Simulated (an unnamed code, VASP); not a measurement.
## MoSe2: VASP beside the unnamed code

INCAR

```
ALGO = Normal
DIPOL = 0.5 0.5 0.500
EDIFF = 1E-6
ENCUT = 400
GGA = PE
GGA_COMPAT = F
IDIPOL = 3
ISIF = 2
ISMEAR = 0
IVDW = 12
LASPH = T
LCHARG = F
LDIPOL = T
LREAL = F
LWAVE = F
NBANDS = 20
NELM = 120
NELMDL = -8
PREC = Accurate
SIGMA = 0.02
```

File KPOINTS:

```
k-points
0
Gamma
  9 9 1
```

File POSCAR:

```
MoSe2
1.0
    3.3700000000      0.0000000000      0.0000000000
   -1.6850000000      2.9185056108      0.0000000000
    0.0000000000      0.0000000000     32.6832869434
Se Mo
2 1
Direct
    0.3333333333      0.6666666667      0.4460772329
    0.3333333333      0.6666666667      0.5538999254
    0.0000000000      0.0000000000      0.4999876001
```

Input for the unnamed code:

```yaml
crystal:
  lattice:
    - [3.37, 0.0, 0.0]
    - [-1.685, 2.9185056108, 0.0]
    - [0.0, 0.0, 32.6832869434]
  atoms:
    - { symbol: Se, position: [0.3333333333, 0.6666666667, 0.4460772329] }
    - { symbol: Mo, position: [0.0, 0.0, 0.4999876001] }
    - { symbol: Se, position: [0.3333333333, 0.6666666667, 0.5538999254] }
  periodic: [true, true, false]
basis:
  ecutwfc: 420
kpoints:
  mp_grid: { grid: [9, 9, 1] }
hamiltonian:
  xc: pbe
  pseudopotentials: { kind: paw, paw: { folder: soft_1 } }
  dispersion: d3bj
scf:
  occupations: { method: gaussian, width: 0.02 }
output:
  forces: true
  stress: true
  eigenvalues: true
  write_density: true
  write_potential: true
  elf: true
  volumetric_format: npy
```

Alike in both runs: task single point; functional PBE; dispersion D3(BJ); k mesh 9 × 9 × 1; occupations gaussian, width 0.02 eV; no spin polarisation.

```csv
,VASP,unnamed code
version,VASP 6.6.1,unnamed code
potentials or method,"VASP PAW PBE potentials, release 64 (Se, Mo_sv), cutoff 400 eV","scalar-relativistic, plane waves, PAW"
valence electrons in the cell,26,46
```

The unnamed code gave:

| Property | Result |
| --- | --- |
| gap on the k mesh at the Fermi level (eV) | 1.37 |
| least direct gap on the mesh (eV) | 1.42 |
| rms of the force components (eV/Å) | 0.762 |

Estimate VASP's values.

gap on the k mesh at the Fermi level (eV): 1.37; least direct gap on the mesh (eV): 1.42; rms of the force components (eV/Å): 0.749.

VASP's potentials hold 26 valence electrons a cell and the unnamed code's 46, so a difference there can come from the potentials and not from the codes. The unnamed code's warnings: structure snapped to symmetry.

Cost of the runs:

- unnamed code: 16 s of wall time on 2 threads of an Arm Neoverse N1, started by `dft run input.yaml --threads 2 --pin off --max-ram 6144MiB --backend cpu --events-out ev --progress --plain --runs-dir out`.

Each time is that of a single run on a shared host, so it is rough. A time includes anything else that the run computed. The unnamed code was a development build. These times show the scale of the cost.
